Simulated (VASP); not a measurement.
# GaAs (R3m) in VASP: notebook

The runs below take GaAs through single point, with PBE.

Program: VASP 6.6.1. These are calculated values, not measurements. Logs are shortened: lines on timing, memory, paths and dates and some standing lists are left out, and cuts for length are marked.

### Step 1. The cell of the first run

The structure is trigonal, space group R3m (No. 160). Conventional cell: a = 3.846 Å, b = 3.846 Å, c = 9.994 Å, α = 90.00°, β = 90.00°, γ = 120.00°. Ga (site symmetry 3m) has 4 As at 2.39 to 2.44 Å within 3.2 Å. As (site symmetry 3m) has 4 Ga at 2.39 to 2.44 Å within 3.2 Å.

### Step 2. Single point, PBE (epitaxial 111 strain -4.0%)

INCAR

```
PREC = Accurate
ENCUT = 510
EDIFF = 1E-6
ISMEAR = -1
SIGMA = 0.02
LREAL = F
LASPH = T
NELM = 120
ALGO = Normal
ISIF = 2
LWAVE = F
LCHARG = F
GGA = PE
NBANDS = 21
GGA_COMPAT = F
```

KPOINTS

```
regular mesh
0
Gamma
  8 8 8
```

POSCAR

```
GaAs
1.0
    0.1100864723      2.8298481639      2.8298481639
    2.8298481639      0.1100864723      2.8298481639
    2.8298481639      2.8298481639      0.1100864723
Ga As
1 1
Direct
    0.0028271309      0.0028271309      0.0028271309
    0.2471728691      0.2471728691      0.2471728691
```

Potentials or basis: VASP PAW PBE potentials, release 64 (Ga_d, As_d).

The run is started by

```
cat potpaw_PBE.64/Ga_d/POTCAR potpaw_PBE.64/As_d/POTCAR > POTCAR
mpirun -np 1 vasp_std > vasp.out
```

OUTCAR:

```text
PREC = Accurate
   ENCUT = 510
   EDIFF = 1E-6
   ISMEAR = -1
   LREAL = F
   LASPH = T
   NELM = 120
   ISIF = 2
   GGA = PE

 ion  position               nearest neighbor table
   1  0.003  0.003  0.003-   2 2.39   2 2.39   2 2.39   2 2.44
   2  0.247  0.247  0.247-   1 2.39   1 2.39   1 2.39   1 2.44

  LATTYP: Found a trigonal (rhomboedric) cell.
 ALAT       =     4.0035234847
 COS(alpha) =     0.5384944333

  Lattice vectors:

 A1 = (   0.1100864723,   2.8298481639,   2.8298481639)
 A2 = (   2.8298481639,   0.1100864723,   2.8298481639)
 A3 = (   2.8298481639,   2.8298481639,   0.1100864723)

Analysis of symmetry for initial positions (statically):
=====================================================================
 Subroutine PRICEL returns:
 Original cell was already a primitive cell.

 Routine SETGRP: Setting up the symmetry group for a
 trigonal (rhombohedral) supercell.

 Subroutine GETGRP returns: Found  6 space group operations
 (whereof  6 operations were pure point group operations)
 out of a pool of 12 trial point group operations.

The static configuration has the point symmetry C_3v.

Analysis of symmetry for dynamics (positions and initial velocities):
=====================================================================
 Subroutine PRICEL returns:
 Original cell was already a primitive cell.

 Routine SETGRP: Setting up the symmetry group for a
 trigonal (rhombohedral) supercell.

 Subroutine GETGRP returns: Found  6 space group operations
 (whereof  6 operations were pure point group operations)
 out of a pool of 12 trial point group operations.

The dynamic configuration has the point symmetry C_3v.

 Subroutine INISYM returns: Found  6 space group operations
 (whereof  6 operations are pure point group operations),
 and found     1 'primitive' translations

----------------------------------------------------------------------------------------

                                     Primitive cell

  volume of cell :      42.6797

  direct lattice vectors                    reciprocal lattice vectors
     0.110086472  2.829848164  2.829848164    -0.187347265  0.180332007  0.180332007
     2.829848164  0.110086472  2.829848164     0.180332007 -0.187347265  0.180332007
     2.829848164  2.829848164  0.110086472     0.180332007  0.180332007 -0.187347265

  length of vectors
     4.003523485  4.003523485  4.003523485     0.316446304  0.316446304  0.316446304

  position of ions in fractional coordinates (direct lattice)
     0.002827131  0.002827131  0.002827131
     0.247172869  0.247172869  0.247172869

  ion indices of the primitive-cell ions
   primitive index   ion index
                 1           1
                 2           2

----------------------------------------------------------------------------------------

 KPOINTS: regular mesh

Automatic generation of k-mesh.
 Grid dimensions read from file:
 generate k-points for:    8    8    8

 Generating k-lattice:

  Cartesian coordinates                     Fractional coordinates (reciprocal lattice)
    -0.023418408  0.022541501  0.022541501     0.125000000  0.000000000 -0.000000000
     0.022541501 -0.023418408  0.022541501     0.000000000  0.125000000 -0.000000000
     0.022541501  0.022541501 -0.023418408     0.000000000  0.000000000  0.125000000

  Length of vectors
     0.039555788  0.039555788  0.039555788

  Shift w.r.t. Gamma in fractional coordinates (k-lattice)
     0.000000000  0.000000000  0.000000000

 Subroutine IBZKPT returns following result:
 ===========================================

 Found     65 irreducible k-points:

 Following reciprocal coordinates:
            Coordinates               Weight
  0.000000  0.000000  0.000000      1.000000
  0.125000 -0.000000 -0.000000      6.000000
  0.250000 -0.000000 -0.000000      6.000000
  0.375000  0.000000  0.000000      6.000000
  0.500000 -0.000000 -0.000000      3.000000
  0.125000  0.125000  0.000000      6.000000
[... 16 lines left out ...]
  0.250000  0.125000  0.125000      6.000000
  0.375000  0.125000  0.125000      6.000000
 [... further k-points ...]
   k-points           NKPTS =     65   k-points in BZ     NKDIM =     65   number of bands    NBANDS=     21
   number of dos      NEDOS =    301   number of ions     NIONS =      2
   total plane-waves  NPLWV =  27000
   dimension x,y,z NGX =    30 NGY =   30 NGZ =   30
   dimension x,y,z NGXF=    60 NGYF=   60 NGZF=   60
   ions per type =               1   1
   NGX,Y,Z   is equivalent  to a cutoff of  12.46, 12.46, 12.46 a.u.
   NGXF,Y,Z  is equivalent  to a cutoff of  24.91, 24.91, 24.91 a.u.
 SYSTEM =  unknown system
   PREC   = accura    normal or accurate (medium, high low for compatibility)
   ISTART =      0    job   : 0-new  1-cont  2-samecut
   ICHARG =      2    charge: 1-file 2-atom 10-const
   ISPIN  =      1    spin polarized calculation?
   LNONCOLLINEAR =      F non collinear calculations
   LSORBIT =      F    spin-orbit coupling
   LASPH  =      T    aspherical Exc in radial PAW
   ENCUT  =  510.0 eV  37.48 Ry    6.12 a.u.   7.37  7.37  7.37*2*pi/ulx,y,z
   NELM   =    120;   NELMIN=  2; NELMDL= -5     # of ELM steps
   EDIFF  = 0.1E-05   stopping-criterion for ELM
   LREAL  =      F    real-space projection
   EDIFFG = 0.1E-04   stopping-criterion for IOM
   NSW    =      0    number of steps for IOM
   IBRION =     -1    ionic relax: 0-MD 1-quasi-New 2-CG
   NFREE  =      0    steps in history (QN), initial steepest desc. (CG)
   ISIF   =      2    stress and relaxation
   ISYM   =      2    0-nonsym 1-usesym 2-fastsym
   POTIM  = 0.5000    time-step for ionic-motion
   TEBEG  =    0.0;   TEEND  =   0.0 temperature during run
   PSTRESS=    0.0 pullay stress
   NELECT =      28.0000    total number of electrons
   NUPDOWN=      -1.0000    fix difference up-down
   EMIN   =  10.00;   EMAX   =-10.00  energy-range for DOS
   EFERMI =   0.00;   METHOD = LEGACY
   ISMEAR =    -1;   SIGMA  =   0.02  broadening in eV -4-tet -1-fermi 0-gaus
   EFERMI_NEDOS =   21; number of points for ismear=-14 and -15
   IALGO  =     38    algorithm
   IMIX   =      4    mixing-type and parameters
     AMIX     =   0.40;   BMIX     =  1.00
     AMIX_MAG =   1.60;   BMIX_MAG =  1.00
  volume/ion in A,a.u.               =      21.34       144.01
  Fermi-wavevector in a.u.,A,eV,Ry     =   1.422505  2.688145 27.531665  2.023520
  Thomas-Fermi vector in A             =   2.543202
   LORBIT       =      0    0 simple, 1 ext, 2 COOP (PROOUT), +10 PAW based schemes
   GGA     = PE    functional components
   LHFCALC =     F    Hartree Fock is set to
   AEXX    =    0.0000 exact exchange contribution
   IVDW    =     0    specifies the selected vdW correction
   LEPSILON=     F    determine dielectric tensor
   LRPA    =     F    only Hartree local field effects (RPA)
 non-spin polarized calculation
  energy-cutoff  :      510.00
  volume of cell :       42.68
 maximum number of plane-waves:      1128
 NGX is ok and might be reduce to    30
   NGX = 15   NGY = 15   NGZ = 15

 number of electron      28.0000000 magnetization

 Free energy of the ion-electron system (eV)
  ---------------------------------------------------
  ext. energy  EPLUGINS =         0.00000000
  ---------------------------------------------------
  free energy    TOTEN  =        -8.13492900 eV

  energy without entropy =       -8.13492900  energy(sigma->0) =       -8.13492900

 E-fermi :   4.1407     XC(G=0): -10.1987

 val. band max:        3.8324599951   @ k =   0.0000   0.0000   0.0000
 cond. band min:       4.4352694742   @ k =   0.0000   0.0000   0.0000
 fundamental gap:      0.6028094792
 Fermi energy:         4.1406607021

 k-point     1 :       0.0000    0.0000    0.0000
  band No.  band energies     occupation
      1     -31.5603      2.00000
      2     -31.5536      2.00000
      3     -31.5536      2.00000
      4     -31.5380      2.00000
      5     -31.5380      2.00000
      6     -11.2766      2.00000
[... 13 lines left out ...]
     20      14.0070      0.00000
     21      14.0070      0.00000

 k-point     2 :       0.1250   -0.0000   -0.0000
  band No.  band energies     occupation
      1     -31.5601      2.00000
      2     -31.5536      2.00000
      3     -31.5536      2.00000
      4     -31.5380      2.00000
      5     -31.5377      2.00000
      6     -11.2956      2.00000
[... 13 lines left out ...]
     20      12.9166      0.00000
     21      13.1584      0.00000

 k-point     3 :       0.2500   -0.0000   -0.0000
  band No.  band energies     occupation
      1     -31.5597      2.00000
      2     -31.5535      2.00000
      3     -31.5535      2.00000
      4     -31.5380      2.00000
      5     -31.5371      2.00000
      6     -11.3364      2.00000
[... 13 lines left out ...]
     20      12.7478      0.00000
     21      13.1214      0.00000

 k-point     4 :       0.3750    0.0000    0.0000
  band No.  band energies     occupation
      1     -31.5592      2.00000
      2     -31.5535      2.00000
      3     -31.5534      2.00000
      4     -31.5380      2.00000
      5     -31.5365      2.00000
      6     -11.3713      2.00000
[... 13 lines left out ...]
     20      13.9745      0.00000
     21      14.6212      0.00000

 k-point     5 :       0.5000   -0.0000   -0.0000
  band No.  band energies     occupation
      1     -31.5590      2.00000
      2     -31.5535      2.00000
      3     -31.5534      2.00000
      4     -31.5380      2.00000
      5     -31.5362      2.00000
      6     -11.3846      2.00000
[... 13 lines left out ...]
     20      15.1577      0.00000
     21      16.4860      0.00000
[... 382 lines left out ...]
     20      16.9916      0.00000
     21      17.0863      0.00000

 k-point    22 :       0.1250    0.1250    0.1250
  band No.  band energies     occupation
      1     -31.5603      2.00000
      2     -31.5534      2.00000
      3     -31.5534      2.00000
      4     -31.5380      2.00000
      5     -31.5380      2.00000
      6     -11.2909      2.00000
[... 13 lines left out ...]
     20      13.2135      0.00000
     21      13.2135      0.00000

 k-point    23 :       0.2500    0.1250    0.1250
  band No.  band energies     occupation
      1     -31.5601      2.00000
      2     -31.5534      2.00000
      3     -31.5532      2.00000
      4     -31.5380      2.00000
      5     -31.5378      2.00000
      6     -11.3154      2.00000
[... 13 lines left out ...]
     20      12.8223      0.00000
     21      13.6236      0.00000

 k-point    24 :       0.3750    0.1250    0.1250
  band No.  band energies     occupation
      1     -31.5596      2.00000
      2     -31.5533      2.00000
      3     -31.5532      2.00000
      4     -31.5380      2.00000
      5     -31.5372      2.00000
      6     -11.3516      2.00000
[... 13 lines left out ...]
     20      13.1342      0.00000
     21      14.5302      0.00000

 [... further k-points ...]

------------------------ aborting loop because EDIFF is reached ----------------------------------------

  FORCE on cell =-STRESS in cart. coord.  units (eV):
  Direction    XX          YY          ZZ          XY          YZ          ZX
  --------------------------------------------------------------------------------------
  -------------------------------------------------------------------------------------
  Total        2.1741980      2.1741980      2.1741980     -0.6651000     -0.6651000     -0.6651000
  in kB       81.6184805     81.6184805     81.6184805    -24.9675757    -24.9675757    -24.9675757
  external PRESSURE =      81.6184805 kB  Pullay stress =       0.0000000 kB

 VOLUME and BASIS-vectors are now :
 -----------------------------------------------------------------------------
  energy-cutoff  :      510.00
  volume of cell :       42.68
      direct lattice vectors                 reciprocal lattice vectors
     0.110086472  2.829848164  2.829848164    -0.187347265  0.180332007  0.180332007
     2.829848164  0.110086472  2.829848164     0.180332007 -0.187347265  0.180332007
     2.829848164  2.829848164  0.110086472     0.180332007  0.180332007 -0.187347265

 POSITION                                       TOTAL-FORCE (eV/Angst)
 -----------------------------------------------------------------------------------
      0.01631      0.01631      0.01631         0.024335      0.024335      0.024335
      1.42613      1.42613      1.42613        -0.024335     -0.024335     -0.024335
 -----------------------------------------------------------------------------------
    total drift:                               -0.000184     -0.000184     -0.000184

  FREE ENERGIE OF THE ION-ELECTRON SYSTEM (eV)
  ---------------------------------------------------
  free  energy   TOTEN  =        -8.1349289964 eV

  energy  without entropy=       -8.1349289954  energy(sigma->0) =       -8.13492900
```

Run time: 41 s. Hardware: 1 thread of Intel Xeon Platinum 8259CL at 2.50GHz (Skylake/Cascade Lake), shared host; peak memory 0.2 GiB.

What came out:

```
Free energy            : -8.1349 eV
Pressure               : 8.2 GPa
Largest force          : 0.042 eV/Å
Band gap on the k mesh : 0.60 eV
```

Forces on the atoms (eV/Å):
```
Ga   0.024  0.024  0.024
As  -0.024 -0.024 -0.024
```

Stress tensor (GPa, compression positive):
```
 8.16 -2.50 -2.50
-2.50  8.16 -2.50
-2.50 -2.50  8.16
```

Caveat: the cell differs from its parent crystal (epitaxial 111 strain -4.0%); the cell stands under pressure; semilocal functionals underestimate gaps, and a narrow one can read as zero. A k mesh can miss the band edges.

### Step 3. Single point, PBE (epitaxial 111 strain +4.0%)

INCAR

```
SYSTEM = GaAs
PREC = Accurate
ENCUT = 510
EDIFF = 1E-6
ISMEAR = -1
SIGMA = 0.02
LREAL = .False.
LASPH = .True.
NELM = 120
ALGO = Normal
ISIF = 2
LWAVE = .False.
LCHARG = .False.
GGA = PE
NBANDS = 21
GGA_COMPAT = .False.
```

KPOINTS

```
regular mesh
0
Gamma
  8 8 8
  0 0 0
```

POSCAR

```
GaAs
1.0
   -0.1050533147      2.8413551846      2.8413551846
    2.8413551846     -0.1050533147      2.8413551846
    2.8413551846      2.8413551846     -0.1050533147
Ga As
1 1
Direct
   -0.0021806234     -0.0021806234     -0.0021806234
    0.2521806234      0.2521806234      0.2521806234
```

Potentials or basis: VASP PAW PBE potentials, release 64 (Ga_d, As_d).

The run is started by

```
cat potpaw_PBE.64/Ga_d/POTCAR potpaw_PBE.64/As_d/POTCAR > POTCAR
mpirun -np 1 vasp_std > vasp.out
```

It took 84 s on 1 thread of AMD EPYC 7R43 (Zen 3), shared host; peak memory 0.17 GiB.

The run converged. Its results:

* Free energy: -8.2522 eV
* Pressure: -1.0 GPa
* Largest force: 0.054 eV/Å
* Band gap on the k mesh: 0.31 eV (least direct gap 0.36 eV)

Forces on the atoms (eV/Å):
```
Ga  -0.031 -0.031 -0.031
As   0.031  0.031  0.031
```

Stress tensor (GPa, compression positive):
```
-0.98  1.80  1.80
 1.80 -0.98  1.80
 1.80  1.80 -0.98
```

Levels at points of the mesh, in eV from the valence-band top:
| k point | band 11 | band 12 | band 13 | band 14 | band 15 | band 16 | band 17 | band 18 |
| --- | --- | --- | --- | --- | --- | --- | --- | --- |
| (0.00, 0.00, 0.00) | -12.20 | -0.07 | -0.05 | -0.05 | 0.31 | 3.59 | 3.59 | 4.24 |
| (0.50, 0.00, 0.00) | -10.70 | -6.24 | -0.97 | -0.83 | 1.01 | 4.63 | 4.89 | 7.80 |
| (0.50, 0.50, 0.00) | -9.99 | -6.44 | -2.57 | -2.19 | 1.42 | 1.96 | 9.31 | 9.70 |
| (0.50, 0.50, 0.50) | -10.44 | -6.16 | -1.22 | -1.22 | 0.41 | 4.44 | 4.44 | 7.46 |

Caveat: the cell differs from its parent crystal (epitaxial 111 strain +4.0%); semilocal functionals underestimate gaps, and a narrow one can read as zero.
